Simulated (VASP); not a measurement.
**Mn: single point with BLYP**

Crystal: Mn.

```
Mn
1.0
     4.47466    0.00000    0.00000
     0.00000    4.47466    0.00000
     0.00000    0.00000    4.47466
Mn
8
Direct
  0.00000 0.00000 0.00000
  0.50000 0.50000 0.50000
  0.25000 0.00000 0.50000
  0.75000 0.00000 0.50000
  0.50000 0.25000 0.00000
  0.50000 0.75000 0.00000
  0.00000 0.50000 0.25000
  0.00000 0.50000 0.75000
```

```json
{
 "Program": "VASP 6.6.1",
 "Task": "single point",
 "Functional": "BLYP",
 "Potentials or basis": "VASP PAW PBE potentials, release 64 (Mn_pv)",
 "Cutoff": "520 eV",
 "k mesh": "6 × 6 × 6",
 "Occupations": "fermi-dirac, width 0.1 eV",
 "Spin": "no spin polarisation"
}
```

```
Pressure               : 0.2 GPa
Band gap on the k mesh : zero (bands 52 and 53 overlap by 0.27 eV)
```

Levels at points of the mesh, in eV from the Fermi level:
```
           k point  band 50  band 51  band 52  band 53  band 54  band 55
(0.00, 0.00, 0.00)     0.02     0.02     0.02     0.07     0.07     0.07
(0.50, 0.00, 0.00)    -0.40    -0.38    -0.38    -0.15    -0.15     0.29
(0.50, 0.50, 0.00)    -0.66    -0.52    -0.08     0.25     0.35     0.36
(0.50, 0.50, 0.50)    -0.08    -0.08    -0.08    -0.08    -0.08     0.86
```

It took 2.4 min on 1 thread of Intel(R) Xeon(R) Platinum 8488C (Sapphire Rapids), on a shared host, peak memory 0.24 GiB.

Caveat: the PAW data sets were made with another functional, which shifts forces and pressure a little; the run has no spin polarisation. Spin polarisation is off, so any magnetic state and its effect on volume and gap are missing.
